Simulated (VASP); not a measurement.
Input of a VASP 6.6.1 run:

INCAR

```
SYSTEM = Ba3Ti3HO9
PREC = Accurate ; ENCUT = 520
EDIFF = 1E-6 ; ISMEAR = -1
SIGMA = 0.05 ; LREAL = Auto
LASPH = .TRUE. ; NELM = 150
ALGO = Normal ; ISIF = 2
LWAVE = .FALSE. ; LCHARG = .FALSE.
ISPIN = 2 ; MAGMOM = 0 0 0 0 0 0 0 0 0 0 0 0 0 0 0 1
LORBIT = 11 ; LMAXMIX = 4
GGA = PE ; NBANDS = 78
```

KPOINTS

```
Automatic mesh
0
G
  2 2 1
  0 0 0
```

POSCAR

```
Ba3Ti3HO9
1.0
    5.6547330000      0.0000000000      0.0000000000
    0.0000000000      6.9551800000      0.0000000000
    0.0000000000      0.0000000000     17.0664240000
Ba Ti O H
3 3 9 1
Direct
    0.0000000000      0.0000000000      0.0585945831
    0.0236615946      0.3021489020      0.2654334616
    0.4590137147      0.6527796549      0.1343808170
    0.4920833574      0.0859790832      0.1686117724
    0.0000000000      0.4845021984      0.0585945831
    0.9492402205      0.7945157422      0.2459742006
    0.6916860619     -0.0406603424      0.2301302253
    0.5000059242      0.0115597296      0.0602996855
    0.1925997213      0.0227168815      0.2109053426
    0.1911496087      0.2947443488      0.0933880466
    0.5643414110      0.3060740340      0.1982899288
    0.7764646005      0.4671769818     -0.0019277618
    0.2121585581      0.6474886344      0.3016449140
   -0.0502057303      0.6469279012      0.1551408778
    0.7111034243      0.6663235171      0.2876056519
    0.3555428700      0.7033606607      0.2898088082
```

Potentials or basis: VASP PAW PBE potentials, release 64 (Ba_sv, Ti_sv, O, H).

Run with:

```bash
$ cat potpaw_PBE.64/Ba_sv/POTCAR potpaw_PBE.64/Ti_sv/POTCAR potpaw_PBE.64/O/POTCAR potpaw_PBE.64/H/POTCAR > POTCAR
$ mpirun -np 1 vasp_std > vasp.out
```

(1) What does it give for the band gap on the k mesh?

(2) Estimate the net moment.

(3) Estimate the largest force.

(4) What does it give for the site moments?

Answers

(1) 0.93 eV (least direct gap 1.14 eV).

(2) 1.00 μB per cell.

(3) 3.919 eV/Å.

(4) Ba +0.03, +0.00, +0.04; Ti +0.00, +0.45 (each value once); O +0.00, -0.00, -0.01, -0.02 (each value once); H +0.00 μB.

Caveat: the k points lie up to 0.56 Å⁻¹ apart; the atoms stand as in a frame of molecular dynamics; there is no dipole correction, which matters where the two faces differ; spin-orbit coupling is left out, which moves the levels of the heavy elements.

Timing: the PBE single point behind this (16 atoms in its input) took 23 min (wall time) on one MPI rank of Intel Xeon Platinum 8488C (Sapphire Rapids). The host was shared with other jobs, which can slow a run.
